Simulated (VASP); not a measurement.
# Si4C (I4_1/a) in VASP: relaxation of shape and atoms at fixed volume with PBE

Aim: the relaxation of shape and atoms at fixed volume of Si4C with PBE.

Program: VASP 6.6.1. These are calculated values, not measurements. Logs are shortened: lines on timing, memory, paths and dates and some standing lists are left out, and cuts for length are marked.

**1. The cell of the first run**

Symmetry: I4_1/a, No. 88, tetragonal system. The conventional cell has a = 8.196 Å, b = 8.196 Å, c = 5.217 Å, α = 90.00°, β = 90.00°, γ = 90.00°. Si (site symmetry 1) has 1 C at 1.99 Å and 3 Si at 2.41 to 2.51 Å within 2.6 Å. Within 2.6 Å of C (site symmetry -4) lie 4 Si at 1.99 Å.

**2. Relaxation of shape and atoms at fixed volume, PBE (17.52 Å³/atom)**

Input file INCAR:

```
ALGO = Normal
EDIFF = 1E-7
EDIFFG = -0.01
ENCUT = 600
GGA = PE
GGA_COMPAT = F
IBRION = 2
ISIF = 4
ISMEAR = 0
LASPH = T
LCHARG = F
LREAL = F
LWAVE = F
NELM = 120
NELMIN = 4
NSW = 50
PREC = Accurate
SIGMA = 0.02
```

Input file KPOINTS:

```
k-points
0
Gamma
  6 6 6
```

Input file POSCAR:

```
Si4C
1.0
   -4.0979011876      4.0979011876      2.6083724081
    4.0979011876     -4.0979011876      2.6083724081
    4.0979011876      4.0979011876     -2.6083724081
Si C
8 2
Direct
    0.2982693077      0.0265006544      0.9059574129
    0.6076881052      0.7017306923      0.7282313467
    0.6294567585      0.8576881052      0.4059574129
    0.1205432415      0.3923118948      0.0940425871
    0.1423118948      0.5482693077      0.7717686533
    0.9734993456      0.8794567585      0.2717686533
    0.4517306923      0.2234993456      0.5940425871
    0.7765006544      0.3705432415      0.2282313467
    0.0000000000      0.0000000000      0.0000000000
    0.7500000000      0.2500000000      0.5000000000
```

Potentials or basis: VASP PAW PBE potentials, release 64 (Si, C).

On the command line:

```console
$ cat potpaw_PBE.64/Si/POTCAR potpaw_PBE.64/C/POTCAR > POTCAR
$ mpirun -np 1 vasp_std > vasp.out
```

OUTCAR:

```text
EDIFF = 1E-7
   EDIFFG = -0.01
   ENCUT = 600
   GGA = PE
   IBRION = 2
   ISIF = 4
   ISMEAR = 0
   LASPH = T
   LREAL = F
   NELM = 120
   NELMIN = 4
   NSW = 50
   PREC = Accurate

 ion  position               nearest neighbor table
   1  0.298  0.027  0.906-   9 1.99   8 2.41   5 2.41   7 2.51
   2  0.608  0.702  0.728-   9 1.99   3 2.41   7 2.41   5 2.51
   3  0.629  0.858  0.406-  10 1.99   2 2.41   6 2.41   4 2.51
   4  0.121  0.392  0.094-   9 1.99   5 2.41   8 2.41   3 2.51
   5  0.142  0.548  0.772-  10 1.99   4 2.41   1 2.41   2 2.51
   6  0.973  0.879  0.272-   9 1.99   3 2.41   7 2.41   8 2.51
   7  0.452  0.223  0.594-  10 1.99   6 2.41   2 2.41   1 2.51
   8  0.777  0.371  0.228-  10 1.99   4 2.41   1 2.41   6 2.51
   9  0.000  0.000  0.000-   1 1.99   4 1.99   6 1.99   2 1.99
  10  0.750  0.250  0.500-   7 1.99   3 1.99   8 1.99   5 1.99

  LATTYP: Found a body centered tetragonal cell.
 ALAT       =     8.1958023752
 C/A-ratio  =     0.6365142273

  Lattice vectors:

 A1 = (  -4.0979011876,   4.0979011876,   2.6083724081)
 A2 = (   4.0979011876,  -4.0979011876,   2.6083724081)
 A3 = (   4.0979011876,   4.0979011876,  -2.6083724081)

Analysis of symmetry for initial positions (statically):
=====================================================================
 Subroutine PRICEL returns:
 Original cell was already a primitive cell.

 Routine SETGRP: Setting up the symmetry group for a
 body centered tetragonal supercell.

 Subroutine GETGRP returns: Found  8 space group operations
 (whereof  4 operations were pure point group operations)
 out of a pool of 16 trial point group operations.

The static configuration has the point symmetry S_4 .
 The point group associated with its full space group is C_4h.

Analysis of symmetry for dynamics (positions and initial velocities):
=====================================================================
 Subroutine PRICEL returns:
 Original cell was already a primitive cell.

 Routine SETGRP: Setting up the symmetry group for a
 body centered tetragonal supercell.

 Subroutine GETGRP returns: Found  8 space group operations
 (whereof  4 operations were pure point group operations)
 out of a pool of 16 trial point group operations.

The dynamic configuration has the point symmetry S_4 .
 The point group associated with its full space group is C_4h.

 Subroutine INISYM returns: Found  8 space group operations
 (whereof  4 operations are pure point group operations),
 and found     1 'primitive' translations

----------------------------------------------------------------------------------------

                                     Primitive cell

  volume of cell :     175.2074

  direct lattice vectors                    reciprocal lattice vectors
    -4.097901188  4.097901188  2.608372408     0.000000000  0.122013679  0.191690419
     4.097901188 -4.097901188  2.608372408     0.122013679  0.000000000  0.191690419
     4.097901188  4.097901188 -2.608372408     0.122013679  0.122013679  0.000000000

  length of vectors
     6.355249398  6.355249398  6.355249398     0.227227979  0.227227979  0.172553400

  position of ions in fractional coordinates (direct lattice)
     0.298269308  0.026500654  0.905957413
     0.607688105  0.701730692  0.728231347
     0.629456758  0.857688105  0.405957413
     0.120543242  0.392311895  0.094042587
     0.142311895  0.548269308  0.771768653
     0.973499346  0.879456758  0.271768653
     0.451730692  0.223499346  0.594042587
     0.776500654  0.370543242  0.228231347
     0.000000000  0.000000000  0.000000000
     0.750000000  0.250000000  0.500000000

  ion indices of the primitive-cell ions
   primitive index   ion index
                 1           1
                 2           2
                 3           3
                 4           4
                 5           5
                 6           6
                 7           7
                 8           8
                 9           9
                10          10

----------------------------------------------------------------------------------------

 KPOINTS: k-points

Automatic generation of k-mesh.
 Grid dimensions read from file:
 generate k-points for:    6    6    6

 Generating k-lattice:

  Cartesian coordinates                     Fractional coordinates (reciprocal lattice)
     0.000000000  0.020335613  0.031948403     0.166666667  0.000000000  0.000000000
     0.020335613  0.000000000  0.031948403     0.000000000  0.166666667  0.000000000
     0.020335613  0.020335613  0.000000000     0.000000000  0.000000000  0.166666667

  Length of vectors
     0.037871330  0.037871330  0.028758900

  Shift w.r.t. Gamma in fractional coordinates (k-lattice)
     0.000000000  0.000000000  0.000000000

 Subroutine IBZKPT returns following result:
 ===========================================

 Found     36 irreducible k-points:

 Following reciprocal coordinates:
            Coordinates               Weight
  0.000000  0.000000  0.000000      1.000000
  0.166667  0.000000  0.000000      8.000000
  0.333333  0.000000  0.000000      8.000000
  0.500000 -0.000000  0.000000      4.000000
  0.166667  0.166667 -0.000000      8.000000
  0.333333  0.166667  0.000000      8.000000
[... 16 lines left out ...]
 -0.333333  0.333333 -0.166667      4.000000
 -0.166667  0.333333  0.166667      8.000000
 [... further k-points ...]
   k-points           NKPTS =     36   k-points in BZ     NKDIM =     36   number of bands    NBANDS=     26
   number of dos      NEDOS =    301   number of ions     NIONS =     10
   total plane-waves  NPLWV = 157464
   dimension x,y,z NGX =    54 NGY =   54 NGZ =   54
   dimension x,y,z NGXF=   108 NGYF=  108 NGZF=  108
   ions per type =               8   2
   NGX,Y,Z   is equivalent  to a cutoff of  14.13, 14.13, 14.13 a.u.
   NGXF,Y,Z  is equivalent  to a cutoff of  28.25, 28.25, 28.25 a.u.
 SYSTEM =  unknown system
   PREC   = accura    normal or accurate (medium, high low for compatibility)
   ISTART =      0    job   : 0-new  1-cont  2-samecut
   ICHARG =      2    charge: 1-file 2-atom 10-const
   ISPIN  =      1    spin polarized calculation?
   LNONCOLLINEAR =      F non collinear calculations
   LSORBIT =      F    spin-orbit coupling
   LASPH  =      T    aspherical Exc in radial PAW
   ENCUT  =  600.0 eV  44.10 Ry    6.64 a.u.  12.69 12.69 12.69*2*pi/ulx,y,z
   NELM   =    120;   NELMIN=  4; NELMDL= -5     # of ELM steps
   EDIFF  = 0.1E-06   stopping-criterion for ELM
   LREAL  =      F    real-space projection
   EDIFFG = -.1E-01   stopping-criterion for IOM
   NSW    =     50    number of steps for IOM
   IBRION =      2    ionic relax: 0-MD 1-quasi-New 2-CG
   NFREE  =      1    steps in history (QN), initial steepest desc. (CG)
   ISIF   =      4    stress and relaxation
   ISYM   =      2    0-nonsym 1-usesym 2-fastsym
   POTIM  = 0.5000    time-step for ionic-motion
   TEBEG  =    0.0;   TEEND  =   0.0 temperature during run
   PSTRESS=    0.0 pullay stress
   NELECT =      40.0000    total number of electrons
   NUPDOWN=      -1.0000    fix difference up-down
   EMIN   =  10.00;   EMAX   =-10.00  energy-range for DOS
   EFERMI =   0.00;   METHOD = LEGACY
   ISMEAR =     0;   SIGMA  =   0.02  broadening in eV -4-tet -1-fermi 0-gaus
   EFERMI_NEDOS =   21; number of points for ismear=-14 and -15
   IALGO  =     38    algorithm
   IMIX   =      4    mixing-type and parameters
     AMIX     =   0.40;   BMIX     =  1.00
     AMIX_MAG =   1.60;   BMIX_MAG =  1.00
  volume/ion in A,a.u.               =      17.52       118.24
  Fermi-wavevector in a.u.,A,eV,Ry     =   1.000562  1.890788 13.621121  1.001124
  Thomas-Fermi vector in A             =   2.132926
   LORBIT       =      0    0 simple, 1 ext, 2 COOP (PROOUT), +10 PAW based schemes
   GGA     = PE    functional components
   LHFCALC =     F    Hartree Fock is set to
   AEXX    =    0.0000 exact exchange contribution
   IVDW    =     0    specifies the selected vdW correction
   LEPSILON=     F    determine dielectric tensor
   LRPA    =     F    only Hartree local field effects (RPA)
 conjugate gradient relaxation of ions
 non-spin polarized calculation
 Gauss-broadening in eV      SIGMA  =   0.02
  energy-cutoff  :      600.00
  volume of cell :      175.21
 maximum number of plane-waves:      5927
 NGX is ok and might be reduce to    54

--------------------------------------- Ionic step        1  -------------------------------------------

 number of electron      40.0000000 magnetization

 Free energy of the ion-electron system (eV)
  ---------------------------------------------------
  ext. energy  EPLUGINS =         0.00000000
  ---------------------------------------------------
  free energy    TOTEN  =       -60.34370764 eV

  energy without entropy =      -60.34370764  energy(sigma->0) =      -60.34370764

------------------------ aborting loop because EDIFF is reached ----------------------------------------

  FORCE on cell =-STRESS in cart. coord.  units (eV):
  Direction    XX          YY          ZZ          XY          YZ          ZX
  --------------------------------------------------------------------------------------
  -------------------------------------------------------------------------------------
  Total      -10.4453098    -10.4453098    -10.2542675      0.0000000      0.0000000      0.0000000
  in kB      -95.5167095    -95.5167095    -93.7697311      0.0000001      0.0000000      0.0000000
  external PRESSURE =     -94.9343834 kB  Pullay stress =       0.0000000 kB
[... 73 lines left out ...]
  energy  without entropy=      -60.3446427921  energy(sigma->0) =      -60.34464279

--------------------------------------- Ionic step        3  -------------------------------------------

 number of electron      40.0000000 magnetization

 Free energy of the ion-electron system (eV)
  ---------------------------------------------------
  ext. energy  EPLUGINS =         0.00000000
  ---------------------------------------------------
  free energy    TOTEN  =       -60.34474590 eV

  energy without entropy =      -60.34474590  energy(sigma->0) =      -60.34474590

 E-fermi :   5.9091     XC(G=0):  -9.6820

 val. band max:        5.7876494796   @ k =   0.0000   0.0000   0.0000
 cond. band min:       6.7373019503   @ k =   0.5000   0.5000   0.0000
 fundamental gap:      0.9496524707
 Fermi energy:         5.9090554496

 k-point     1 :       0.0000    0.0000    0.0000
  band No.  band energies     occupation
      1      -7.4569      2.00000
      2      -6.1331      2.00000
      3      -2.7438      2.00000
      4      -2.7438      2.00000
      5      -2.4712      2.00000
      6      -2.4381      2.00000
[... 685 lines left out ...]
     25       8.7174      0.00000
     26       9.0869      0.00000

 [... further k-points ...]

------------------------ aborting loop because EDIFF is reached ----------------------------------------

  FORCE on cell =-STRESS in cart. coord.  units (eV):
  Direction    XX          YY          ZZ          XY          YZ          ZX
  --------------------------------------------------------------------------------------
  -------------------------------------------------------------------------------------
  Total      -10.3124244    -10.3124244    -10.3464678      0.0000000      0.0000000      0.0000000
  in kB      -94.3015446    -94.3015446    -94.6128534      0.0000001      0.0000000      0.0000000
  external PRESSURE =     -94.4053142 kB  Pullay stress =       0.0000000 kB
[... 25 lines left out ...]
  FREE ENERGIE OF THE ION-ELECTRON SYSTEM (eV)
  ---------------------------------------------------
  free  energy   TOTEN  =       -60.3447459031 eV

  energy  without entropy=      -60.3447459031  energy(sigma->0) =      -60.34474590

 reached required accuracy - stopping structural energy minimisation
```

It took 10 min on 1 thread of Intel Xeon Platinum 8488C (Sapphire Rapids), shared host; peak memory 0.49 GiB.

Results:

- Free energy: -60.3447 eV
- Energy gained by relaxing: 0.1 meV/atom
- Ionic steps: 3
- Pressure after relaxing: -9.4 GPa
- Largest force after relaxing: 0.006 eV/Å
- Band gap on the k mesh: 0.95 eV (least direct gap 1.57 eV)

Forces in eV/Å, atoms in the order of the input:
```
Si   0.005 -0.003 -0.002
Si   0.003  0.005  0.002
Si   0.005 -0.003  0.002
Si  -0.005  0.003 -0.002
Si  -0.003 -0.005 -0.002
Si  -0.003 -0.005  0.002
Si  -0.005  0.003  0.002
Si   0.003  0.005 -0.002
C    0.000  0.000  0.000
C    0.000  0.000  0.000
```

Step by step:
```csv
step,energy change (eV),largest force (eV/Å),pressure (GPa),volume (Å³)
1,0.0000,0.0582,-9.49,175.21
2,-0.0009,0.0193,-9.46,175.21
3,-0.0010,0.0065,-9.44,175.21
```

Final structure:
```xyz
10
Lattice="-4.0961 4.0961 2.6107 4.0961 -4.0961 2.6107 4.0961 4.0961 -2.6107" Properties=species:S:1:pos:R:3 pbc="T T T"
Si    2.5994    4.8269   -1.5197
Si    3.3653    2.5994    1.5197
Si    2.5994    0.7308    2.8251
Si    1.4967   -0.7308    1.0910
Si    4.8269    1.4967   -0.2144
Si    0.7308    1.4967    4.1304
Si    1.4967    3.3653    0.2144
Si   -0.7308    2.5994    2.3963
C     0.0000    0.0000    0.0000
C     0.0000    4.0961    1.3053
```

A k mesh can miss the band edges.
